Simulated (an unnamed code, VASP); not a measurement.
FeS2 in VASP and in the unnamed code

```
CELL_PARAMETERS angstrom
4.43892 0.00000 0.00000
0.00000 5.40978 0.00000
0.00000 0.00000 3.38934
ATOMIC_POSITIONS crystal
Fe 0.00000 0.00000 0.00000
Fe 0.50000 0.50000 0.50000
S 0.20627 0.37518 0.00000
S 0.29373 0.87518 0.50000
S 0.79373 0.62482 0.00000
S 0.70627 0.12482 0.50000
```

Alike in both runs: functional PBE; k mesh 6 × 6 × 8; occupations gaussian, width 0.02 eV; no spin polarisation.

The unnamed code relaxed the structure, and its values are those at the end. VASP's run is a single point on that final structure, the one shown.

|  | VASP | unnamed code |
| --- | --- | --- |
| version | VASP 6.6.1 | unnamed code |
| potentials or method | VASP PAW PBE potentials, release 64 (Fe_sv, S) | scalar-relativistic, plane waves, PAW |
| plane-wave cutoff (eV) | 690 | 420 |
| valence electrons in the cell | 56 | 56 |

The unnamed code gave:

* gap on the k mesh at the Fermi level (eV): 0.90
* least direct gap on the mesh (eV): 1.21
* pressure (GPa): 0.0
* rms of the force components (eV/Å): 0.001

Q: What did VASP give for the same quantities?

A: gap on the k mesh at the Fermi level (eV): 0.89; least direct gap on the mesh (eV): 1.21; pressure (GPa): -0.7; rms of the force components (eV/Å): 0.007.

Cost of the runs:

- unnamed code: 38 s of wall time on 2 threads of an Arm Neoverse V2, started by `dft run input.yaml --threads 2 --pin off --max-ram 5120MiB --backend cpu --events-out ev --progress --plain --runs-dir out`.

Each time is that of a single run on a host shared with other jobs, which can slow it. The unnamed code's time covers its whole relaxation, of 6 steps. The unnamed code was a development build. These times show the scale of the cost.
